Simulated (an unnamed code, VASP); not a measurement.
**Ga4AsP3 in VASP and in the unnamed code**

The input POSCAR:

```
Ga4AsP3
1.0
    5.5637786000      0.0000000000      0.0000000000
    0.0000000000      5.5637786000      0.0000000000
    0.0000000000      0.0000000000      5.5637786000
Ga P As
4 3 1
Direct
    0.7545030000      0.7545030000      0.2454970000
    0.7545030000      0.2454970000      0.7545030000
    0.2454970000      0.7545030000      0.7545030000
    0.2454970000      0.2454970000      0.2454970000
    0.5000000000      0.0000000000      0.0000000000
    0.0000000000      0.5000000000      0.0000000000
    0.0000000000      0.0000000000      0.5000000000
    0.5000000000      0.5000000000      0.5000000000
```

INCAR.step1

```
ALGO = Normal ; EDIFF = 1E-4
ENCUT = 520 ; GGA = PE
ISMEAR = 0 ; LASPH = T
LCHARG = F ; LREAL = F
LWAVE = T ; NBANDS = 46
NELM = 80 ; PREC = Accurate
SIGMA = 0.02
```

The input INCAR.step2:

```
ALGO = Normal ; EDIFF = 1E-7
ENCUT = 520 ; ISIF = 2
ISMEAR = 0 ; ISTART = 1
LASPH = T ; LCHARG = F
LMIXTAU = T ; LREAL = F
LWAVE = F ; METAGGA = R2SCAN
NBANDS = 46 ; NELM = 80
PREC = Accurate ; SIGMA = 0.02
```

KPOINTS

```
k-points
0
Gamma
  6 6 6
```

Input for the unnamed code:

```yaml
crystal:
  lattice:
    - [5.5637786, 0.0, 0.0]
    - [0.0, 5.5637786, 0.0]
    - [0.0, 0.0, 5.5637786]
  atoms:
    - { symbol: Ga, position: [0.754503, 0.754503, 0.245497] }
    - { symbol: Ga, position: [0.754503, 0.245497, 0.754503] }
    - { symbol: Ga, position: [0.245497, 0.754503, 0.754503] }
    - { symbol: Ga, position: [0.245497, 0.245497, 0.245497] }
    - { symbol: P, position: [0.5, 0.0, 0.0] }
    - { symbol: P, position: [0.0, 0.5, 0.0] }
    - { symbol: P, position: [0.0, 0.0, 0.5] }
    - { symbol: As, position: [0.5, 0.5, 0.5] }
basis:
  ecutwfc: 500
kpoints:
  mp_grid: { grid: [6, 6, 6] }
  band_path:
    path:
      - [[0.0, 0.0, 0.0], [0.0, 0.5, 0.0], [0.5, 0.5, 0.0], [0.0, 0.0, 0.0], [0.5, 0.5, 0.5], [0.0, 0.5, 0.0]]
      - [[0.5, 0.5, 0.5], [0.5, 0.5, 0.0]]
    npoints: 14
hamiltonian:
  xc: r2scan
scf:
  occupations: { method: gaussian, width: 0.02 }
  n_extra_bands: 20
output:
  forces: true
  stress: true
  eigenvalues: true
  populations: true
  dos: { projected: true, de: 0.02, nscf_kmesh: { grid: [9, 9, 9] } }
  bader: true
```

Alike in both runs: task single point; functional r2SCAN; k mesh 6 × 6 × 6; occupations gaussian, width 0.02 eV; no spin polarisation.

```csv
,VASP,unnamed code
version,VASP 6.6.1,unnamed code
potentials or method,"VASP PAW PBE potentials, release 64 (Ga_d, P, As)","scalar-relativistic, plane waves, PAW"
plane-wave cutoff (eV),520,500
valence electrons in the cell,72,82
```

```csv
,VASP,unnamed code,unnamed code less VASP
gap on the k mesh at the Fermi level (eV),1.56,1.57,+0.007
least direct gap on the mesh (eV),1.56,1.57,+0.007
pressure (GPa),-2.5,-2.5,-0.01
rms of the force components (eV/Å),0.024,0.023,-0.0012
```

VASP's potentials were made for PBE, not for r2SCAN. Atom by atom the forces differ by 0.001 eV/Å (rms over components). VASP's potentials hold 72 valence electrons a cell and the unnamed code's 82, so a difference there can come from the potentials and not from the codes.

Time and hardware:

|  | VASP | unnamed code |
| --- | --- | --- |
| wall time | not given | 84 s |
| run on | 1 core | 4 threads |
| processor | Intel Xeon 8259CL | Arm Neoverse V1 |
| launch command | `mpirun -np 1 vasp_std > vasp.out` | `dft run input.yaml --threads 4 --pin off --max-ram 8192MiB --backend cpu --events-out ev --progress --plain --runs-dir out` |

Each run was timed once on a shared host, so it is rough. A run may also have computed things that aren't shown. The unnamed code was a development build.
